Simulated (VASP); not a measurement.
Input of a VASP 6.6.1 run:

The input INCAR:

```
ALGO = Normal
EDIFF = 1E-6
ENCUT = 500
GGA = CA
GGA_COMPAT = False
ISIF = 2
ISMEAR = 0
LASPH = True
LCHARG = False
LREAL = False
LWAVE = False
NBANDS = 21
NELM = 120
PREC = Accurate
SIGMA = 0.1
```

KPOINTS

```
k-points
0
Gamma
  12 12 12
```

The input POSCAR:

```
Ge
1.0
    0.0000000000      2.8107739346      2.8107739346
    2.8107739346      0.0000000000      2.8107739346
    2.8107739346      2.8107739346      0.0000000000
Ge
2
Direct
    0.0000000000      0.0000000000      0.0000000000
    0.2500000000      0.2500000000      0.2500000000
```

Potentials or basis: VASP PAW LDA potentials, release 64 (Ge_d).

Run with:

```sh
$ cat potpaw_LDA.64/Ge_d/POTCAR > POTCAR
$ mpirun -np 1 vasp_std > vasp.out
```

(1) Estimate the band gap on the k mesh.

(2) What does it give for the pressure?

Results:

(1) 0.03 eV.

(2) 0.2 GPa.

Run time: the LDA single point behind this (2 atoms in its input) took 39 s on one MPI rank of Intel Xeon 8481C. The host was shared, so the time is rough.
